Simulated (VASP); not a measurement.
## H22C6O5: single point with PBE

H22C6O5:

```
C O H
1.0
     7.14657    0.00000    0.00000
     0.00000    7.14657    0.00000
     0.00000    0.00000    7.14657
C O H
6 5 22
Direct
  0.96715 0.81506 0.27149
  0.92639 0.79172 0.05915
  0.98353 0.26043 0.62480
  0.33408 0.48829 0.13979
  0.74798 0.24788 0.16468
  0.33664 0.71773 0.70732
  0.72354 0.75702 0.06403
  0.05288 0.09037 0.71285
  0.18878 0.37793 0.05694
  0.62468 0.10436 0.23740
  0.54032 0.75144 0.72860
  0.66603 0.73770 0.93985
  0.97023 0.92889 0.98795
  0.99529 0.66720 0.00260
  0.11724 0.79729 0.29101
  0.94006 0.95845 0.31575
  0.89482 0.70085 0.35404
  0.83581 0.28285 0.63246
  0.11434 0.12326 0.82358
  0.03230 0.39846 0.68009
  0.01330 0.24461 0.47570
  0.37797 0.40575 0.25878
  0.09945 0.35865 0.15718
  0.46354 0.48657 0.05538
  0.30293 0.64550 0.16390
  0.66762 0.34435 0.08439
  0.62009 0.97726 0.18084
  0.81016 0.31878 0.28604
  0.86174 0.20750 0.06980
  0.32441 0.57742 0.64586
  0.58944 0.79063 0.59929
  0.27326 0.72937 0.84040
  0.26806 0.83100 0.63302
```

| Quantity | Value |
| --- | --- |
| Program | VASP 6.6.1 |
| Task | single point |
| Functional | PBE |
| Potentials or basis | VASP PAW PBE potentials, release 64 (C, O, H) |
| Cutoff | 520 eV |
| k mesh | 1 × 1 × 1 |
| Occupations | fermi-dirac, width 0.02 eV |
| Spin | no spin polarisation |
| Dipole correction | no |
| Further INCAR settings | LREAL = Auto; ALGO = Normal; EDIFF = 1e-06; NBANDS = 60 |

```
Pressure               : -0.3 GPa
Largest force          : 2.376 eV/Å
Band gap on the k mesh : 4.64 eV
```

Forces on the atoms (eV/Å):
```
C    0.655 -0.872 -0.652
C   -1.086  0.771  1.464
C    0.822  0.160 -0.036
C    0.806  0.615 -0.158
C   -0.276 -1.362  0.470
C    1.656  0.014 -0.795
O    0.271  0.306 -0.267
O   -1.363  0.525 -1.874
O   -0.109  0.530 -0.530
O   -0.043  0.324  0.334
O   -0.167  0.696 -2.030
H    0.318  0.302 -0.273
H   -0.662 -1.394  0.133
H    0.190  0.100 -0.248
H    0.349 -0.112  0.263
H   -0.556 -0.123  0.336
H    0.281  0.996 -0.403
H   -1.381 -0.663  0.340
H    1.075  0.779  1.812
H    0.709 -0.797 -0.055
H    0.335  0.223 -0.124
H    0.182  0.481  1.101
H   -0.264 -0.172  0.014
H   -0.619 -0.020 -0.492
H   -0.019 -1.661  0.046
H   -0.546  0.889 -0.427
H    0.910  0.680 -0.570
H   -0.108  0.157 -0.012
H    0.085 -0.672 -0.004
H   -0.545  0.142 -0.035
H   -0.679 -0.532  2.051
H   -0.250 -0.409  1.442
H    0.029  0.101 -0.823
```

Stress tensor (GPa, compression positive):
```
 0.78 -1.32  1.37
-1.32 -3.18  0.51
 1.37  0.51  1.42
```

Levels at points of the mesh, in eV from the valence-band top:
```csv
k point,band 34,band 35,band 36,band 37,band 38,band 39,band 40,band 41,band 42,band 43
"(0.00, 0.00, 0.00)",-0.82,-0.69,-0.53,-0.18,0.00,4.64,5.42,5.99,6.68,6.95
```

Run time: 46 s on 1 thread of Intel(R) Xeon(R) Processor (Emerald Rapids) (shared host), peak memory 0.36 GiB.

Caveat: the k points lie up to 0.88 Å⁻¹ apart.
